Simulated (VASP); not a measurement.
Runs of VASP 6.6.1 on KBr. The structure is that of space group Fm-3m (No. 225), or close to it. The cells are those of the table. 

| level | cell | k mesh | smearing | grid for exact exchange (PRECFOCK) | share of exact exchange | screening parameter | gap on the mesh (eV) | pressure (GPa) |
| --- | --- | --- | --- | --- | --- | --- | --- | --- |
| PBE | a = 4.595 Å, angles 60.0°, 2 atoms | 6 × 6 × 6 | fermi-dirac 0.02 eV | - | - | - | (a) | 1.6 |
| HSE06 | a = 4.595 Å, angles 60.0°, 2 atoms | 4 × 4 × 4 | gaussian 0.01 eV | Normal | 0.25 | 0.2079 1/Å | 5.74 | 1.3 |
| HSE06 | a = 4.644, b = 4.644, c = 4.670 Å, angles 59.8, 59.8, 60.4°, 2 atoms | 4 × 4 × 4 | gaussian 0.01 eV | Normal | 0.25 | 0.2079 1/Å | 5.62 | 0.6 |
| r2SCAN | a = 4.595 Å, angles 60.0°, 2 atoms | 6 × 6 × 6 | gaussian 0.01 eV | - | - | - | (c) | 0.9 |
| r2SCAN | a = 4.644, b = 4.644, c = 4.670 Å, angles 59.8, 59.8, 60.4°, 2 atoms | 6 × 6 × 6 | gaussian 0.01 eV | - | - | - | (b) | 0.2 |
| PBE | a = 4.644, b = 4.644, c = 4.670 Å, angles 59.8, 59.8, 60.4°, 2 atoms | 6 × 6 × 6 | fermi-dirac 0.02 eV | - | - | - | 4.45 | 0.9 |

Alike in all rows: task single point; potentials or basis VASP PAW PBE potentials, release 64 (K_sv, Br); no spin polarisation; cutoff (eV) 520.

Task: Fill in the values left out.

Result: (a) 4.56; (b) 5.10; (c) 5.22.

Caveats: the PAW data sets were made with another functional, which shifts forces and pressure a little (at least some runs).

A k mesh can miss the band edges, and the runs leave out spin-orbit coupling on Br.

Wall time of the runs with 2 atoms in the input: PBE single point (2 runs), 27 to 48 s each; r2SCAN single point (2 runs), 1.8 to 3.6 min each; HSE06 single point (2 runs), 11 to 15 min each. They ran on one MPI rank of AMD EPYC 7R43 (Zen 3). Launch command: `mpirun -np 1 vasp_std > vasp.out`. The times give a sense of scale, and aren't a controlled comparison. The hosts were shared with other jobs, which can slow a run.
